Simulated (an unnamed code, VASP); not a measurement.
## Au in VASP and in the unnamed code

```
CELL_PARAMETERS angstrom
2.90000 0.00000 0.00000
-1.45000 2.51147 0.00000
0.00000 0.00000 4.92880
ATOMIC_POSITIONS crystal
Au 0.33333 0.66667 0.75000
Au 0.66667 0.33333 0.25000
```

Change from the starting cell: zz strain of +1 %, crystal datasets.

Alike in both runs: task electric field gradients; functional PBE; k mesh 14 × 14 × 8; occupations fermi-dirac, width 0.03 eV; no spin polarisation.

```csv
,VASP,unnamed code
version,VASP 6.6.1,unnamed code
potentials or method,"VASP PAW PBE potentials, release 64 (Au), cutoff 400 eV","all-electron PAW with datasets made for the crystal, scalar-relativistic"
```

|  | VASP | unnamed code | unnamed code less VASP |
| --- | --- | --- | --- |
| pressure (GPa) | 0.5 | 0.7 | +0.17 |
| traceless stress, the component that is largest in VASP (GPa) | -0.35 | -0.35 | +0.001 |
| size of Vzz on the site where it differs most (V/Å²) | 22.0 | 5.4 | -16.52 |

The unnamed code ran all-electron here, and VASP with PAW potentials.

Neither program's run includes spin-orbit coupling.

Cost of the runs:

- unnamed code: 24 s of wall time on 1 thread of an Intel Xeon Platinum 8175M (Skylake/Cascade Lake), started by `dft run input.yaml --threads 1 --pin off --max-ram 3072MiB --backend cpu --events-out ev --progress --plain --runs-dir out`.

Each run was timed once on a host shared with other jobs, which can slow it. A run may also have computed things that aren't shown. The unnamed code was a development build. These times show the scale of the cost.
